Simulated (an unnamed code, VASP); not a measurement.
**Si: VASP beside the unnamed code**

```
Si
1.0
     2.53234    0.00000    0.00000
     0.00000    2.53234    0.00000
     0.00000    0.00000    2.53234
Si
1
Cartesian
  0.0000 0.0000 0.0000
```

Alike in both runs: functional PBE; k mesh 22 × 22 × 22; occupations gaussian, width 0.1 eV; no spin polarisation.

The unnamed code relaxed the structure, and its values are those at the end. VASP's run is a single point on that final structure, the one shown.

|  | VASP | unnamed code |
| --- | --- | --- |
| version | VASP 6.6.1 | unnamed code |
| potentials or method | VASP PAW PBE potentials, release 64 (Si) | scalar-relativistic, plane waves, PAW |
| plane-wave cutoff (eV) | 520 | 420 |
| valence electrons in the cell | 4 | 4 |

|  | VASP | unnamed code | unnamed code less VASP |
| --- | --- | --- | --- |
| gap on the k mesh at the Fermi level (eV) | none | none | - |
| pressure (GPa) | 0.0 | 0.0 | +0.05 |

A gap of «none» marks a metal or a gap that the smearing closes. The functional is the same, so the differences come from potentials, cutoffs and numerics.

How long it took:

- unnamed code: 28 s of wall time on 1 thread of an Intel Xeon at 2.5 GHz (Skylake/Cascade Lake), started by `dft run input.yaml --threads 1 --pin off --max-ram 2560MiB --backend cpu --events-out ev --progress --plain --runs-dir out`.

Each run was timed once on a shared host, so it is rough. The unnamed code's time covers its whole relaxation, of 4 steps. The unnamed code was a development build. These times show the scale of the cost.
